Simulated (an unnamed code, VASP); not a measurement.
One calculation of TiTeS, two programs

```
Ti S Te
1.0
     3.55601    0.00000    0.00000
    -1.77800    3.07959    0.00000
     0.00000    0.00000   31.07882
Ti S Te
1 1 1
Direct
  0.33333 0.66667 0.29652
  0.66667 0.33333 0.33785
  0.66667 0.33333 0.23439
```

Alike in both runs: task single point; functional r2SCANh; k mesh 6 × 6 × 1; no spin polarisation.

|  | VASP | unnamed code |
| --- | --- | --- |
| version | VASP 6.6.1 | unnamed code |
| potentials or method | VASP PAW PBE potentials, release 64 (Ti_sv, S, Te) | plane waves, PAW |
| plane-wave cutoff (eV) | 440 | 500 |
| occupations | gaussian, width 0.01 eV | fixed |
| valence electrons in the cell | 24 | 34 |

```tsv
	VASP	unnamed code	unnamed code less VASP
gap on the k mesh at the Fermi level (eV)	0.96	0.96	-0.005
rms of the force components (eV/Å)	0.093	0.092	-0.0013
```

VASP's potentials were made for PBE, not for r2SCANh. Atom by atom the forces differ by 0.014 eV/Å (rms over components). VASP's potentials hold 24 valence electrons a cell and the unnamed code's 34, so a difference there can come from the potentials and not from the codes. The unnamed code's warnings: metallic iterate, stress exchange threshold loose, stress scf threshold loose.

Neither program's run includes spin-orbit coupling.

How long it took:

- unnamed code: 189 s of wall time on 4 threads of an Arm Neoverse V2, started by `dft run input.yaml --threads 4 --pin off --max-ram 5529MiB --backend cpu --events-out ev --progress --plain --runs-dir out`.

Each time is that of a single run on a shared host, so it is rough. A run may also have computed things that aren't shown. The unnamed code was a development build.
